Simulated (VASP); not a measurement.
# TiH: single point with LDA

The system is TiH.

```
Ti H
1.0
     0.00000    2.05162    2.05162
     2.09942    0.00000    2.05162
     2.09942    2.05162    0.00000
Ti H
1 1
Cartesian
  0.0040 0.0000 0.0000
  1.9091 2.0516 2.0516
```

This cell differs from its parent crystal: atoms displaced along a vibrational mode, the cell strained.

```json
{
  "Program": "VASP 6.6.1",
  "Task": "single point",
  "Functional": "LDA",
  "Potentials or basis": "VASP PAW LDA potentials, release 64 (Ti_sv, H)",
  "Cutoff": "520 eV",
  "k mesh": "18 × 18 × 18",
  "Occupations": "gaussian, width 0.15 eV",
  "Spin": "no spin polarisation",
  "Dipole correction": "no",
  "Further INCAR settings": "ALGO = Normal; EDIFF = 1e-07; NBANDS = 14"
}
```

```yaml
Pressure: -2.1 GPa
Largest_force: 0.546 eV/Å
Band_gap_on_the_k_mesh: zero (an odd number of electrons rules out a gap without spin polarisation)
```

Forces on the atoms (eV/Å):
```
Ti  -0.546  0.000  0.000
H    0.546  0.000  0.000
```

Stress tensor (GPa, compression positive):
```
 3.90  0.00  0.00
 0.00 -5.11  0.00
 0.00  0.00 -5.11
```

Levels at points of the mesh, in eV from the Fermi level:
```tsv
k point	band 5	band 6	band 7	band 8	band 9	band 10
(0.00, 0.00, 0.00)	-9.50	0.55	0.73	0.73	2.06	2.29
(0.50, 0.00, 0.00)	-5.03	-3.08	0.17	0.34	3.36	3.43
(0.50, 0.50, 0.00)	-6.87	-1.97	1.96	3.27	3.71	3.85
(0.00, 0.50, 0.50)	-6.90	-1.91	1.40	3.30	3.78	3.78
```

It took 2.2 min on 1 thread of Intel Xeon 8259CL, with other jobs on the host, peak memory 0.23 GiB.

Caveat: the cell differs from its parent crystal (atoms displaced along a vibrational mode, the cell strained); the stress differs along the axes, from -5 to 4 GPa; an odd number of electrons without spin polarisation forces a metal; a magnetic or distorted state may lie lower.
